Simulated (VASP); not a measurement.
Here is a VASP 6.6.1 calculation.

The input INCAR:

```
PREC = Accurate ; ENCUT = 600
EDIFF = 1E-6 ; ISMEAR = 0
SIGMA = 0.1 ; LREAL = F
LASPH = T ; NELM = 60
ALGO = Normal ; ISIF = 4
LWAVE = F ; LCHARG = F
GGA = PS ; IBRION = 2
NSW = 50 ; EDIFFG = -0.01
```

File KPOINTS:

```
Automatic mesh
0
Gamma
  12 12 8
```

Contents of POSCAR:

```
TePt
1.0
    4.3122821607      0.0000000000      0.0000000000
   -2.1561410804      3.7345458994      0.0000000000
    0.0000000000      0.0000000000      5.6338203479
Te Pt
2 2
Direct
    0.3333333333      0.6666666667      0.2500000000
    0.6666666667      0.3333333333      0.7500000000
    0.0000000000      0.0000000000      0.0000000000
    0.0000000000      0.0000000000      0.5000000000
```

Potentials or basis: VASP PAW PBE potentials, release 64 (Te, Pt).

Command:

```bash
$ cat potpaw_PBE.64/Te/POTCAR potpaw_PBE.64/Pt/POTCAR > POTCAR
$ mpirun -np 1 vasp_std > vasp.out
```

Problem. What does it give for the band gap on the k mesh?

Solution. Zero (bands 16 and 17 overlap by 1.35 eV).

Final structure:
```
Te Pt
1.0
     4.31361    0.00000    0.00000
    -2.15680    3.73569    0.00000
     0.00000    0.00000    5.63036
Te Pt
2 2
Direct
  0.33333 0.66667 0.25000
  0.66667 0.33333 0.75000
  0.00000 0.00000 0.00000
  0.00000 0.00000 0.50000
```

Caveat: spin-orbit coupling is left out, which moves the levels of the heavy elements.

Timing: the PBEsol cell relaxation behind this (4 atoms in its input) took 2.3 min of wall time on one MPI rank of Intel Xeon 6975P-C (Granite Rapids). The host was shared, so the time is rough.
